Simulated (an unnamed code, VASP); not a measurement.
**H3CF in VASP and in the unnamed code**

```
H C F
1.0
     3.92808    0.00000   -0.23839
     0.00000    7.80711    0.00000
    -2.99694    0.00000    6.75735
H C F
12 4 4
Direct
  0.17602 0.64793 0.37668
  0.82398 0.14793 0.12332
  0.82398 0.35207 0.62332
  0.17602 0.85207 0.87668
  0.91828 0.62935 0.10214
  0.08172 0.12935 0.39786
  0.08172 0.37065 0.89786
  0.91828 0.87065 0.60214
  0.72622 0.53367 0.25842
  0.27378 0.03367 0.24158
  0.27378 0.46633 0.74158
  0.72622 0.96633 0.75842
  0.89168 0.64149 0.24340
  0.10832 0.14149 0.25660
  0.10832 0.35851 0.75660
  0.89168 0.85851 0.74340
  0.69562 0.79400 0.23345
  0.30438 0.29400 0.26655
  0.30438 0.20600 0.76655
  0.69562 0.70600 0.73345
```

Alike in both runs: functional PBEsol; k mesh 2 × 2 × 2; occupations fermi-dirac, width 0.02 eV; no spin polarisation.

The unnamed code relaxed the structure, and its values are those at the end. VASP's run is a single point on that final structure, the one shown.

|  | VASP | unnamed code |
| --- | --- | --- |
| version | VASP 6.6.1 | unnamed code |
| potentials or method | VASP PAW PBE potentials, release 64 (H, C, F) | PAW plane waves |
| plane-wave cutoff (eV) | 600 | 420 |
| valence electrons in the cell | 56 | 56 |

|  | VASP | unnamed code | unnamed code less VASP |
| --- | --- | --- | --- |
| gap on the k mesh at the Fermi level (eV) | 6.93 | 6.94 | +0.010 |
| pressure (GPa) | 0.2 | 0.0 | -0.24 |
| rms of the force components (eV/Å) | 0.109 | 0.003 | -0.1063 |

VASP's potentials were made for PBE, not for PBEsol, and the unnamed code warns of the same on its side.

The k mesh is coarse, so the values compare programs but aren't converged.

How long it took:

- unnamed code: 12 s of wall time on 6 threads of an AMD EPYC 9R45 (Zen 5), started by `dft run input.yaml --threads 6 --pin off --max-ram 14336MiB --backend cpu --events-out ev --progress --plain --runs-dir out`.

Each run was timed once on a shared host, so it is rough. The unnamed code's time covers its whole relaxation, of 28 steps. The unnamed code was a development build.
